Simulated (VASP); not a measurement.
## SnSe2: single point with PBE

Crystal: SnSe2.

```
Sn Se
1.0
     3.83930    0.00000    0.00000
    -1.91965    3.32493    0.00000
     0.00000    0.00000    6.04685
Sn Se
1 2
Direct
  0.00000 0.00000 0.00000
  0.33333 0.66667 0.26381
  0.66667 0.33333 0.73619
```

```yaml
Program: VASP 6.6.1
Task: single point
Functional: PBE
Potentials_or_basis: VASP PAW PBE potentials, release 64 (Sn_d, Se)
Cutoff: 500 eV
k_mesh: 8 × 8 × 4
Occupations: gaussian, width 0.05 eV
Spin: no spin polarisation
```

The pressure is 2.3 GPa. The band gap on the k mesh is 0.61 eV (least direct gap 0.86 eV).

Levels at points of the mesh, in eV from the valence-band top:
```tsv
k point	band 10	band 11	band 12	band 13	band 14	band 15	band 16	band 17
(0.00, 0.00, 0.00)	-0.65	-0.47	-0.47	-0.09	0.77	2.98	4.54	4.54
(0.50, 0.00, 0.00)	-3.15	-2.59	-1.58	-0.33	1.15	3.56	4.98	5.09
(0.00, 0.00, 0.50)	-0.81	-0.81	-0.23	-0.23	2.43	2.84	4.18	4.18
(0.50, 0.00, 0.50)	-2.32	-2.01	-1.03	-0.90	0.65	3.96	4.58	5.77
```

It took 27 s on 1 thread of Intel(R) Xeon(R) Processor (Emerald Rapids) (shared host), peak memory 0.21 GiB.

Caveat: semilocal functionals underestimate gaps, and a narrow one can read as zero; spin-orbit coupling is left out, which moves the levels of the heavy elements; this functional lacks dispersion, which binds layers or chains, so the pressure and a relaxed spacing across them are unreliable. A k mesh can miss the band edges.
